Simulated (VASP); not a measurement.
Write the native input for VASP 6.6.1 that does the following.

| Property | Result |
| --- | --- |
| Task | single point |
| Functional | r2SCAN |
| Potentials or basis | VASP PAW PBE potentials, release 64 (Sn_d, O) |
| Cutoff | 660 eV |
| k mesh | 7 × 7 × 7 |
| Occupations | fermi-dirac, width 0.02 eV |
| Spin | no spin polarisation |
| Dipole correction | no |
| Further INCAR settings | ALGO = Normal; EDIFF = 1e-06; NBANDS = 24 |

Crystal: SnO3.

```xyz
4
Lattice="0.0000 2.6693 2.6693 2.6693 0.0000 2.6693 2.6693 2.6693 0.0000" Properties=species:S:1:pos:R:3 pbc="T T T"
Sn    0.0000    0.0000    0.0000
O     2.6693    2.6693    2.6693
O     1.3347    1.3347    1.3347
O     4.0040    4.0040    4.0040
```

These files were run (other wordings do the same):

POSCAR

```
SnO3
1.0
    0.0000000000      2.6693008461      2.6693008461
    2.6693008461      0.0000000000      2.6693008461
    2.6693008461      2.6693008461      0.0000000000
Sn O
1 3
Direct
    0.0000000000      0.0000000000      0.0000000000
    0.5000000000      0.5000000000      0.5000000000
    0.2500000000      0.2500000000      0.2500000000
    0.7500000000      0.7500000000      0.7500000000
```

INCAR.step1

```
SYSTEM = SnO3
PREC = Accurate ; ENCUT = 660
ISMEAR = -1 ; SIGMA = 0.02
LREAL = .FALSE. ; LASPH = .TRUE.
NELM = 120 ; NBANDS = 24
GGA = PE ; ALGO = Normal
EDIFF = 1E-5 ; LWAVE = .TRUE.
LCHARG = .FALSE. ; GGA_COMPAT = .FALSE.
```

INCAR.step2

```
SYSTEM = SnO3
PREC = Accurate ; ENCUT = 660
EDIFF = 1E-6 ; ISMEAR = -1
SIGMA = 0.02 ; LREAL = .FALSE.
LASPH = .TRUE. ; NELM = 120
ALGO = Normal ; ISIF = 2
LWAVE = .FALSE. ; LCHARG = .TRUE.
METAGGA = R2SCAN ; LMIXTAU = .TRUE.
LELF = .TRUE. ; LVHAR = .TRUE.
NBANDS = 24 ; ISTART = 1
GGA_COMPAT = .FALSE.
```

KPOINTS

```
Automatic mesh
0
G
  7 7 7
  0 0 0
```

Potentials or basis: VASP PAW PBE potentials, release 64 (Sn_d, O).

Command:

```sh
$ cat potpaw_PBE.64/Sn_d/POTCAR potpaw_PBE.64/O/POTCAR > POTCAR
$ cp INCAR.step1 INCAR
$ mpirun -np 1 vasp_std > vasp.out
$ cp INCAR.step2 INCAR
$ mpirun -np 1 vasp_std > vasp.out
```

It gave:

| Quantity | Value |
| --- | --- |
| Pressure | -2.4 GPa |
| Band gap on the k mesh | zero (bands 16 and 17 overlap by 1.49 eV) |

Caveat: the PAW data sets were made with another functional, which shifts forces and pressure a little; spin-orbit coupling is left out, which moves the levels of the heavy elements.

Wall time 100 s on 1 thread of Intel(R) Xeon(R) Processor (Emerald Rapids), on a shared host, peak memory 0.19 GiB.
